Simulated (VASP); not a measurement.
# Sc2Si2PtAu: single point with PBE

Crystal: Sc2Si2PtAu.

```xyz
6
Lattice="4.1078 -0.0029 0.0106 -2.0564 3.5511 -0.0062 0.0172 -0.0017 6.6052" Properties=species:S:1:pos:R:3 pbc="T T T"
Sc    0.0560    0.1069    3.3917
Sc   -0.0035    0.0487    6.6921
Au    2.0183    1.2182    1.3487
Pt    2.2070    1.1759    5.2348
Si   -0.0341    2.5836    2.0466
Si    0.0669    2.1707    4.6082
```

```json
{"Program": "VASP 6.6.1", "Task": "single point", "Functional": "PBE", "Potentials or basis": "VASP PAW PBE potentials, release 64 (Sc_sv, Au, Pt, Si)", "Cutoff": "400 eV", "k mesh": "4 × 4 × 3", "Occupations": "fermi-dirac, width 0.05 eV", "Spin": "no spin polarisation"}
```

```yaml
Pressure: 17.7 GPa
Largest_force: 3.660 eV/Å
Band_gap_on_the_k_mesh: zero (an odd number of electrons rules out a gap without spin polarisation)
```

Forces in eV/Å, atoms in the order of the input:
```
Sc  -0.327 -1.772 -0.761
Sc   0.360 -0.256 -1.121
Au   0.099  1.686  1.515
Pt  -1.414 -0.602 -1.083
Si   0.485 -2.298 -0.047
Si   0.797  3.243  1.497
```

Stress tensor (GPa, compression positive):
```
16.42  0.43 -1.75
 0.43 20.36  1.31
-1.75  1.31 16.19
```

Levels at points of the mesh, in eV from the Fermi level:
```
           k point  band 24  band 25  band 26  band 27  band 28  band 29
(0.00, 0.00, 0.00)    -0.04     1.39     1.45     1.68     2.00     2.29
(0.50, 0.00, 0.00)    -1.46    -1.19    -1.15     1.30     1.79     2.18
(0.00, 0.50, 0.00)    -1.67    -1.20    -0.84     1.28     1.49     2.08
(0.50, 0.50, 0.00)    -1.45    -1.15    -0.91     1.20     1.79     2.16
```

Wall time 2.3 min on 1 thread of Intel Xeon 8259CL, with other jobs on the host, peak memory 0.22 GiB.

Caveat: the k points lie up to 0.44 Å⁻¹ apart, too coarse for converged energies and pressures of a metal; spin-orbit coupling is left out, which moves the levels of the heavy elements; forces of over 1 eV/Å act on the atoms, so gaps and moduli don't describe the material at rest.
